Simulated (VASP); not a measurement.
# Rb (Im-3m) in VASP: a series of runs

Runs on Rb. Level: LDA. Tasks: single point, relaxation of cell and atoms.

Program: VASP 6.6.1. These are calculated values, not measurements. Logs are shortened: lines on timing, memory, paths and dates and some standing lists are left out, and cuts for length are marked.

### 1 The cell of the first run

The structure is cubic, space group Im-3m (No. 229). Conventional cell: a = 5.370 Å, b = 5.370 Å, c = 5.370 Å, α = 90.00°, β = 90.00°, γ = 90.00°.

### 2 Single point, LDA

File INCAR:

```
SYSTEM = Rb
PREC     = Accurate       ! precision mode
ENCUT    = 500            ! plane-wave cutoff, eV
EDIFF    = 1E-6           ! SCF threshold, eV
ISMEAR   = 0              ! smearing method
SIGMA    = 0.02           ! smearing width, eV
LREAL    = .FALSE.        ! projectors in reciprocal space
LASPH    = .TRUE.         ! aspherical terms in the spheres
NELM     = 120            ! most SCF steps
ALGO     = Normal         ! electronic algorithm
ISIF     = 2              ! what is computed and relaxed
LWAVE    = .FALSE.        ! write WAVECAR
LCHARG   = .TRUE.         ! write CHGCAR
GGA      = CA             ! functional
LELF     = .TRUE.         ! ELF
LVHAR    = .TRUE.       
NBANDS   = 10             ! bands
GGA_COMPAT= .FALSE.
```

File KPOINTS:

```
Automatic mesh
0
G
  5 5 5
  0 0 0
```

File POSCAR:

```
Rb
1.0
   -2.6852018238      2.6852018238      2.6852018238
    2.6852018238     -2.6852018238      2.6852018238
    2.6852018238      2.6852018238     -2.6852018238
Rb
1
Direct
    0.0000000000      0.0000000000      0.0000000000
```

Potentials or basis: VASP PAW LDA potentials, release 64 (Rb_sv).

On the command line:

```console
> cat potpaw_LDA.64/Rb_sv/POTCAR > POTCAR
> mpirun -np 1 vasp_std > vasp.out
```

OUTCAR:

```text
SYSTEM = Rb
   PREC = Accurate
   ENCUT = 500
   EDIFF = 1E-6
   ISMEAR = 0
   LREAL = .FALSE.
   LASPH = .TRUE.
   NELM = 120
   ISIF = 2
   GGA = CA

 ion  position               nearest neighbor table
   1  0.000  0.000  0.000-

  LATTYP: Found a body centered cubic cell.
 ALAT       =     5.3704036476

  Lattice vectors:

 A1 = (  -2.6852018238,   2.6852018238,   2.6852018238)
 A2 = (   2.6852018238,  -2.6852018238,   2.6852018238)
 A3 = (   2.6852018238,   2.6852018238,  -2.6852018238)

Analysis of symmetry for initial positions (statically):
=====================================================================
 Subroutine PRICEL returns:
 Original cell was already a primitive cell.

 Routine SETGRP: Setting up the symmetry group for a
 body centered cubic supercell.

 Subroutine GETGRP returns: Found 48 space group operations
 (whereof 48 operations were pure point group operations)
 out of a pool of 48 trial point group operations.

The static configuration has the point symmetry O_h .

Analysis of symmetry for dynamics (positions and initial velocities):
=====================================================================
 Subroutine PRICEL returns:
 Original cell was already a primitive cell.

 Routine SETGRP: Setting up the symmetry group for a
 body centered cubic supercell.

 Subroutine GETGRP returns: Found 48 space group operations
 (whereof 48 operations were pure point group operations)
 out of a pool of 48 trial point group operations.

The dynamic configuration has the point symmetry O_h .

 Subroutine INISYM returns: Found 48 space group operations
 (whereof 48 operations are pure point group operations),
 and found     1 'primitive' translations

----------------------------------------------------------------------------------------

                                     Primitive cell

  volume of cell :      77.4445

  direct lattice vectors                    reciprocal lattice vectors
    -2.685201824  2.685201824  2.685201824     0.000000000  0.186205743  0.186205743
     2.685201824 -2.685201824  2.685201824     0.186205743  0.000000000  0.186205743
     2.685201824  2.685201824 -2.685201824     0.186205743  0.186205743  0.000000000

  length of vectors
     4.650905987  4.650905987  4.650905987     0.263334687  0.263334687  0.263334687

  position of ions in fractional coordinates (direct lattice)
     0.000000000  0.000000000  0.000000000

  ion indices of the primitive-cell ions
   primitive index   ion index
                 1           1

----------------------------------------------------------------------------------------

 KPOINTS: Automatic mesh

Automatic generation of k-mesh.
 Grid dimensions read from file:
 generate k-points for:    5    5    5

 Generating k-lattice:

  Cartesian coordinates                     Fractional coordinates (reciprocal lattice)
     0.000000000  0.037241149  0.037241149     0.200000000  0.000000000  0.000000000
     0.037241149  0.000000000  0.037241149     0.000000000  0.200000000  0.000000000
     0.037241149  0.037241149  0.000000000     0.000000000  0.000000000  0.200000000

  Length of vectors
     0.052666937  0.052666937  0.052666937

  Shift w.r.t. Gamma in fractional coordinates (k-lattice)
     0.000000000  0.000000000  0.000000000

 Subroutine IBZKPT returns following result:
 ===========================================

 Found     10 irreducible k-points:

 Following reciprocal coordinates:
            Coordinates               Weight
  0.000000  0.000000  0.000000      1.000000
  0.200000  0.000000  0.000000     12.000000
  0.400000  0.000000  0.000000     12.000000
  0.200000  0.200000  0.000000     24.000000
  0.400000  0.200000  0.000000     24.000000
  0.200000  0.200000  0.200000      8.000000
 -0.200000  0.200000  0.200000      6.000000
 -0.400000  0.400000  0.200000     24.000000
 -0.400000 -0.400000  0.200000      8.000000
 -0.400000  0.400000  0.400000      6.000000
   k-points           NKPTS =     10   k-points in BZ     NKDIM =     10   number of bands    NBANDS=     10
   number of dos      NEDOS =    301   number of ions     NIONS =      1
   total plane-waves  NPLWV =  46656
   dimension x,y,z NGX =    36 NGY =   36 NGZ =   36
   dimension x,y,z NGXF=    72 NGYF=   72 NGZF=   72
   ions per type =               1
   NGX,Y,Z   is equivalent  to a cutoff of  12.87, 12.87, 12.87 a.u.
   NGXF,Y,Z  is equivalent  to a cutoff of  25.74, 25.74, 25.74 a.u.
 SYSTEM =  Rb
   PREC   = accura    normal or accurate (medium, high low for compatibility)
   ISTART =      0    job   : 0-new  1-cont  2-samecut
   ICHARG =      2    charge: 1-file 2-atom 10-const
   ISPIN  =      1    spin polarized calculation?
   LNONCOLLINEAR =      F non collinear calculations
   LSORBIT =      F    spin-orbit coupling
   LASPH  =      T    aspherical Exc in radial PAW
   ENCUT  =  500.0 eV  36.75 Ry    6.06 a.u.   8.48  8.48  8.48*2*pi/ulx,y,z
   NELM   =    120;   NELMIN=  2; NELMDL= -5     # of ELM steps
   EDIFF  = 0.1E-05   stopping-criterion for ELM
   LREAL  =      F    real-space projection
   EDIFFG = 0.1E-04   stopping-criterion for IOM
   NSW    =      0    number of steps for IOM
   IBRION =     -1    ionic relax: 0-MD 1-quasi-New 2-CG
   NFREE  =      0    steps in history (QN), initial steepest desc. (CG)
   ISIF   =      2    stress and relaxation
   ISYM   =      2    0-nonsym 1-usesym 2-fastsym
   POTIM  = 0.5000    time-step for ionic-motion
   TEBEG  =    0.0;   TEEND  =   0.0 temperature during run
   PSTRESS=    0.0 pullay stress
   NELECT =       9.0000    total number of electrons
   NUPDOWN=      -1.0000    fix difference up-down
   EMIN   =  10.00;   EMAX   =-10.00  energy-range for DOS
   EFERMI =   0.00;   METHOD = LEGACY
   ISMEAR =     0;   SIGMA  =   0.02  broadening in eV -4-tet -1-fermi 0-gaus
   EFERMI_NEDOS =   21; number of points for ismear=-14 and -15
   IALGO  =     38    algorithm
   IMIX   =      4    mixing-type and parameters
     AMIX     =   0.40;   BMIX     =  1.00
     AMIX_MAG =   1.60;   BMIX_MAG =  1.00
  volume/ion in A,a.u.               =      77.44       522.62
  Fermi-wavevector in a.u.,A,eV,Ry     =   0.798899  1.509701  8.683785  0.638240
  Thomas-Fermi vector in A             =   1.905899
   LORBIT       =      0    0 simple, 1 ext, 2 COOP (PROOUT), +10 PAW based schemes
   GGA     = CA    functional components
   LHFCALC =     F    Hartree Fock is set to
   AEXX    =    0.0000 exact exchange contribution
   IVDW    =     0    specifies the selected vdW correction
   LEPSILON=     F    determine dielectric tensor
   LRPA    =     F    only Hartree local field effects (RPA)
 non-spin polarized calculation
 Gauss-broadening in eV      SIGMA  =   0.02
  energy-cutoff  :      500.00
  volume of cell :       77.44
 maximum number of plane-waves:      1978
 NGX is ok and might be reduce to    36

 number of electron       9.0000000 magnetization

 Free energy of the ion-electron system (eV)
  ---------------------------------------------------
  ext. energy  EPLUGINS =         0.00000000
  ---------------------------------------------------
  free energy    TOTEN  =        -1.06037473 eV

  energy without entropy =       -1.05845218  energy(sigma->0) =       -1.05941346

 E-fermi :   0.2598     XC(G=0):  -6.1048

 val. band max:       -0.1763168693   @ k =   0.4000   0.0000   0.0000
 cond. band min:       0.2666886703   @ k =  -0.4000   0.4000   0.2000
 fundamental gap:      0.4430055395
 Fermi energy:         0.2597763280

 k-point     1 :       0.0000    0.0000    0.0000
  band No.  band energies     occupation
      1     -28.5516      2.00000
      2     -12.6294      2.00000
      3     -12.6294      2.00000
      4     -12.6294      2.00000
      5      -2.0395      2.00000
      6       3.8865      0.00000
      7       3.8865      0.00000
      8       3.8865      0.00000
      9       4.9860      0.00000
     10       4.9860      0.00000

 k-point     2 :       0.2000    0.0000    0.0000
  band No.  band energies     occupation
      1     -28.5483      2.00000
      2     -12.6902      2.00000
      3     -12.6488      2.00000
      4     -12.6296      2.00000
      5      -1.5030      2.00000
      6       3.0707      0.00000
      7       3.3579      0.00000
      8       4.4126      0.00000
      9       4.7131      0.00000
     10       4.9112      0.00000

 k-point     3 :       0.4000    0.0000    0.0000
  band No.  band energies     occupation
      1     -28.5431      2.00000
      2     -12.7847      2.00000
      3     -12.6797      2.00000
      4     -12.6299      2.00000
      5      -0.1763      2.00000
      6       1.6084      0.00000
      7       2.7882      0.00000
      8       4.7797      0.00000
      9       5.2644      0.00000
     10       5.8909      0.00000

 k-point     4 :       0.2000    0.2000    0.0000
  band No.  band energies     occupation
      1     -28.5441      2.00000
      2     -12.7531      2.00000
      3     -12.6754      2.00000
      4     -12.6427      2.00000
      5      -0.5428      2.00000
      6       2.2162      0.00000
      7       2.6348      0.00000
      8       4.6240      0.00000
      9       4.9989      0.00000
     10       5.5299      0.00000

 k-point     5 :       0.4000    0.2000    0.0000
  band No.  band energies     occupation
      1     -28.5414      2.00000
      2     -12.7791      2.00000
      3     -12.7081      2.00000
      4     -12.6463      2.00000
      5       0.7511      0.00000
      6       1.2045      0.00000
      7       2.2291      0.00000
      8       4.3961      0.00000
      9       5.4502      0.00000
     10       5.4850      0.00000

 k-point     6 :       0.2000    0.2000    0.2000
  band No.  band energies     occupation
      1     -28.5420      2.00000
      2     -12.7570      2.00000
      3     -12.6855      2.00000
      4     -12.6855      2.00000
      5       0.6850      0.00000
      6       1.8056      0.00000
      7       1.8056      0.00000
      8       3.8195      0.00000
      9       5.6394      0.00000
     10       5.6394      0.00000

 k-point     7 :      -0.2000    0.2000    0.2000
  band No.  band energies     occupation
      1     -28.5453      2.00000
      2     -12.6985      2.00000
      3     -12.6692      2.00000
      4     -12.6692      2.00000
      5      -0.9980      2.00000
      6       3.0010      0.00000
      7       3.3864      0.00000
      8       3.3864      0.00000
      9       4.5349      0.00000
     10       5.5379      0.00000

 k-point     8 :      -0.4000    0.4000    0.2000
  band No.  band energies     occupation
      1     -28.5405      2.00000
      2     -12.7696      2.00000
      3     -12.7019      2.00000
      4     -12.6730      2.00000
      5       0.2667      0.62500
      6       1.7035      0.00000
      7       3.1135      0.00000
      8       3.3675      0.00000
      9       4.8370      0.00000
     10       5.7979      0.00000

 k-point     9 :      -0.4000   -0.4000    0.2000
  band No.  band energies     occupation
      1     -28.5383      2.00000
      2     -12.7534      2.00000
      3     -12.7534      2.00000
      4     -12.6825      2.00000
      5       1.3417      0.00000
      6       1.3417      0.00000
      7       2.0271      0.00000
      8       4.3477      0.00000
      9       4.3477      0.00000
     10       5.5761      0.00000

 k-point    10 :      -0.4000    0.4000    0.4000
  band No.  band energies     occupation
      1     -28.5363      2.00000
      2     -12.7483      2.00000
      3     -12.7374      2.00000
      4     -12.7374      2.00000
      5       1.0642      0.00000
      6       1.5074      0.00000
      7       3.5233      0.00000
      8       3.6457      0.00000
      9       3.6457      0.00000
     10       6.0870      0.00000

------------------------ aborting loop because EDIFF is reached ----------------------------------------

  FORCE on cell =-STRESS in cart. coord.  units (eV):
  Direction    XX          YY          ZZ          XY          YZ          ZX
  --------------------------------------------------------------------------------------
  -------------------------------------------------------------------------------------
  Total       -0.0100585     -0.0100585     -0.0100585     -0.0000000     -0.0000000      0.0000000
  in kB       -0.2080907     -0.2080907     -0.2080907     -0.0000000     -0.0000000      0.0000000
  external PRESSURE =      -0.2080907 kB  Pullay stress =       0.0000000 kB

 VOLUME and BASIS-vectors are now :
 -----------------------------------------------------------------------------
  energy-cutoff  :      500.00
  volume of cell :       77.44
      direct lattice vectors                 reciprocal lattice vectors
    -2.685201824  2.685201824  2.685201824     0.000000000  0.186205743  0.186205743
     2.685201824 -2.685201824  2.685201824     0.186205743  0.000000000  0.186205743
     2.685201824  2.685201824 -2.685201824     0.186205743  0.186205743  0.000000000

 POSITION                                       TOTAL-FORCE (eV/Angst)
 -----------------------------------------------------------------------------------
      0.00000      0.00000      0.00000        -0.000000     -0.000000      0.000000
 -----------------------------------------------------------------------------------
    total drift:                               -0.000000      0.000000      0.000000

  FREE ENERGIE OF THE ION-ELECTRON SYSTEM (eV)
  ---------------------------------------------------
  free  energy   TOTEN  =        -1.0603747345 eV

  energy  without entropy=       -1.0584521772  energy(sigma->0) =       -1.05941346
```

Run time: 13 s. Hardware: 1 thread of Intel Xeon 8259CL, shared host; peak memory 0.16 GiB.

What came out:

```yaml
Free_energy: -1.0604 eV
Pressure: 0.0 GPa
Band_gap_on_the_k_mesh: zero (an odd number of electrons rules out a gap without spin polarisation)
```

[end of part 1 of 2]

The gap in the log of VASP goes by the Fermi energy; the results here count the filled bands.